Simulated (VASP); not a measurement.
# Mn (Im-3m) in VASP: a series of runs, part 2 of 2

VASP 6.6.1.

### Step 4. Single point, r2SCAN (9.68 Å³/atom)

This run uses another cell than the first one, of 9.68 Å³/atom.

POSCAR reads:

```
Mn
1.0
   -1.3424532292      1.3424532292      1.3424532292
    1.3424532292     -1.3424532292      1.3424532292
    1.3424532292      1.3424532292     -1.3424532292
Mn
1
Direct
    0.0000000000      0.0000000000      0.0000000000
```

INCAR.step1 reads:

```
PREC     = Accurate       # precision mode
ENCUT    = 520            # plane-wave cutoff, eV
ISMEAR   = -1             # smearing method
SIGMA    = 0.1            # smearing width, eV
LREAL    = False          # projectors in reciprocal space
LASPH    = True           # aspherical terms in the spheres
NELM     = 80             # most SCF steps
NBANDS   = 12             # bands
GGA      = PE             # functional
ALGO     = Normal         # electronic algorithm
EDIFF    = 1E-4           # SCF threshold, eV
LWAVE    = True           # write WAVECAR
LCHARG   = False          # write CHGCAR
```

INCAR.step2 reads:

```
PREC     = Accurate       # precision mode
ENCUT    = 520            # plane-wave cutoff, eV
EDIFF    = 1E-7           # SCF threshold, eV
ISMEAR   = -1             # smearing method
SIGMA    = 0.1            # smearing width, eV
LREAL    = False          # projectors in reciprocal space
LASPH    = True           # aspherical terms in the spheres
NELM     = 80             # most SCF steps
ALGO     = Normal         # electronic algorithm
ISIF     = 2              # what is computed and relaxed
LWAVE    = False          # write WAVECAR
LCHARG   = False          # write CHGCAR
METAGGA  = R2SCAN         # meta-GGA
LMIXTAU  = True         
NBANDS   = 12             # bands
ISTART   = 1
```

KPOINTS reads:

```
regular mesh
0
Gamma
  18 18 18
```

Potentials or basis: VASP PAW PBE potentials, release 64 (Mn_pv).

Command:

```bash
$ cat potpaw_PBE.64/Mn_pv/POTCAR > POTCAR
$ cp INCAR.step1 INCAR
$ mpirun -np 1 vasp_std > vasp.out
$ cp INCAR.step2 INCAR
$ mpirun -np 1 vasp_std > vasp.out
```

OUTCAR:

```text
PREC = Accurate
   ENCUT = 520
   EDIFF = 1E-7
   ISMEAR = -1
   LREAL = False
   LASPH = True
   NELM = 80
   ISIF = 2
   METAGGA = R2SCAN
   ISTART = 1

 ion  position               nearest neighbor table
   1  0.000  0.000  0.000-

  LATTYP: Found a body centered cubic cell.
 ALAT       =     2.6849064584

  Lattice vectors:

 A1 = (  -1.3424532292,   1.3424532292,   1.3424532292)
 A2 = (   1.3424532292,  -1.3424532292,   1.3424532292)
 A3 = (   1.3424532292,   1.3424532292,  -1.3424532292)

Analysis of symmetry for initial positions (statically):
=====================================================================
 Subroutine PRICEL returns:
 Original cell was already a primitive cell.

 Routine SETGRP: Setting up the symmetry group for a
 body centered cubic supercell.

 Subroutine GETGRP returns: Found 48 space group operations
 (whereof 48 operations were pure point group operations)
 out of a pool of 48 trial point group operations.

The static configuration has the point symmetry O_h .

Analysis of symmetry for dynamics (positions and initial velocities):
=====================================================================
 Subroutine PRICEL returns:
 Original cell was already a primitive cell.

 Routine SETGRP: Setting up the symmetry group for a
 body centered cubic supercell.

 Subroutine GETGRP returns: Found 48 space group operations
 (whereof 48 operations were pure point group operations)
 out of a pool of 48 trial point group operations.

The dynamic configuration has the point symmetry O_h .

 Subroutine INISYM returns: Found 48 space group operations
 (whereof 48 operations are pure point group operations),
 and found     1 'primitive' translations

----------------------------------------------------------------------------------------

                                     Primitive cell

[... 112 lines left out ...]
   LORBIT       =      0    0 simple, 1 ext, 2 COOP (PROOUT), +10 PAW based schemes
   METAGGA = R2SCAN    functional components
   LHFCALC =     F    Hartree Fock is set to
   AEXX    =    0.0000 exact exchange contribution
   IVDW    =     0    specifies the selected vdW correction
   LEPSILON=     F    determine dielectric tensor
   LRPA    =     F    only Hartree local field effects (RPA)
 non-spin polarized calculation
  energy-cutoff  :      520.00
  volume of cell :        9.68
 maximum number of plane-waves:       268
 NGX is ok and might be reduce to    18
   NGX =  9   NGY =  9   NGZ =  9

 number of electron      13.0000017 magnetization

 Free energy of the ion-electron system (eV)
  ---------------------------------------------------
  ext. energy  EPLUGINS =         0.00000000
  ---------------------------------------------------
  free energy    TOTEN  =       -14.17848686 eV

  energy without entropy =      -14.12111474  energy(sigma->0) =      -14.14980080

 E-fermi :  12.3955     XC(G=0): -16.1500

 val. band max:       12.3879250592   @ k =  -0.4444   0.4444   0.1111
 cond. band min:      12.4037395051   @ k =   0.1111   0.1111   0.0000
 fundamental gap:      0.0158144458
 Fermi energy:        12.3954806960

 k-point     1 :       0.0000    0.0000    0.0000
  band No.  band energies     occupation
      1     -37.4052      2.00000
      2     -37.4051      2.00000
      3     -37.4051      2.00000
      4       2.6439      2.00000
      5      10.3779      2.00000
      6      10.3781      2.00000
      7      10.3781      2.00000
      8      12.9326      0.00925
      9      12.9326      0.00925
     10      37.7483      0.00000
     11      37.7484      0.00000
     12      37.7484      0.00000
[... 331 lines left out ...]
 k-point    24 :       0.3889    0.1111    0.0000
  band No.  band energies     occupation
      1     -38.4443      2.00000
      2     -37.7807      2.00000
      3     -37.4599      2.00000
      4       6.8293      2.00000
      5       8.7184      2.00000
      6      11.2518      1.99998
      7      12.7776      0.04286
      8      13.5731      0.00002
      9      15.7457      0.00000
     10      23.9183      0.00000
     11      30.8932      0.00000
     12      35.6160      0.00000

 [... further k-points ...]

------------------------ aborting loop because EDIFF is reached ----------------------------------------

  FORCE on cell =-STRESS in cart. coord.  units (eV):
  Direction    XX          YY          ZZ          XY          YZ          ZX
  --------------------------------------------------------------------------------------
  -------------------------------------------------------------------------------------
  Total        1.8550765      1.8550765      1.8550765     -0.0000000     -0.0000000      0.0000000
  in kB      307.1248222    307.1248222    307.1248222     -0.0000000     -0.0000000      0.0000000
  external PRESSURE =     307.1248222 kB  Pullay stress =       0.0000000 kB

 VOLUME and BASIS-vectors are now :
 -----------------------------------------------------------------------------
  energy-cutoff  :      520.00
  volume of cell :        9.68
      direct lattice vectors                 reciprocal lattice vectors
    -1.342453229  1.342453229  1.342453229     0.000000000  0.372452454  0.372452454
     1.342453229 -1.342453229  1.342453229     0.372452454  0.000000000  0.372452454
     1.342453229  1.342453229 -1.342453229     0.372452454  0.372452454  0.000000000

 POSITION                                       TOTAL-FORCE (eV/Angst)
 -----------------------------------------------------------------------------------
      0.00000      0.00000      0.00000         0.000000      0.000000      0.000000
 -----------------------------------------------------------------------------------
    total drift:                                0.000000      0.000000      0.000000

  FREE ENERGIE OF THE ION-ELECTRON SYSTEM (eV)
  ---------------------------------------------------
  free  energy   TOTEN  =       -14.1784868571 eV

  energy  without entropy=      -14.1211147444  energy(sigma->0) =      -14.14980080
```

OUTCAR.step1:

```text
PREC = Accurate
   ENCUT = 520
   ISMEAR = -1
   LREAL = False
   LASPH = True
   NELM = 80
[... 575 lines left out ...]
 POSITION                                       TOTAL-FORCE (eV/Angst)
 -----------------------------------------------------------------------------------
      0.00000      0.00000      0.00000         0.000000      0.000000     -0.000000
 -----------------------------------------------------------------------------------
    total drift:                                0.000000      0.000000      0.000000

  FREE ENERGIE OF THE ION-ELECTRON SYSTEM (eV)
  ---------------------------------------------------
  free  energy   TOTEN  =        -8.7496916180 eV

  energy  without entropy=       -8.6856453034  energy(sigma->0) =       -8.71766846
```

Run time: 2.5 min. Hardware: 1 thread of Intel Xeon 8259CL, shared host; peak memory 0.14 GiB.

Results:

```
Free energy            : -14.1785 eV
Pressure               : 30.7 GPa
Band gap on the k mesh : zero (an odd number of electrons rules out a gap without spin polarisation)
```

Caveat: the cell stands under pressure; the PAW data sets were made with another functional, which shifts forces and pressure a little; the run has no spin polarisation. Spin polarisation is off, so any magnetic state and its effect on volume and gap are missing.

### Step 5. Overview

```csv
cell,k mesh,gap on the mesh (eV),pressure (GPa)
"a = 2.391 Å, angles 109.5°, 1 atom",15 × 15 × 15,none,0.4
"a = 2.291 Å, angles 109.5°, 1 atom",18 × 18 × 18,none,51.7
"a = 2.325 Å, angles 109.5°, 1 atom",18 × 18 × 18,none,30.7
```

Alike in all rows: task single point; level r2SCAN; potentials or basis VASP PAW PBE potentials, release 64 (Mn_pv); no spin polarisation; cutoff (eV) 520; smearing fermi-dirac 0.1 eV.

Caveats: the PAW data sets were made with another functional, which shifts forces and pressure a little; the run has no spin polarisation; the cell stands under pressure (at least some runs).

Total energies depend on the potentials used, so only differences within one code and one set of settings carry meaning.

The gap in the log of VASP goes by the Fermi energy; the results here count the filled bands.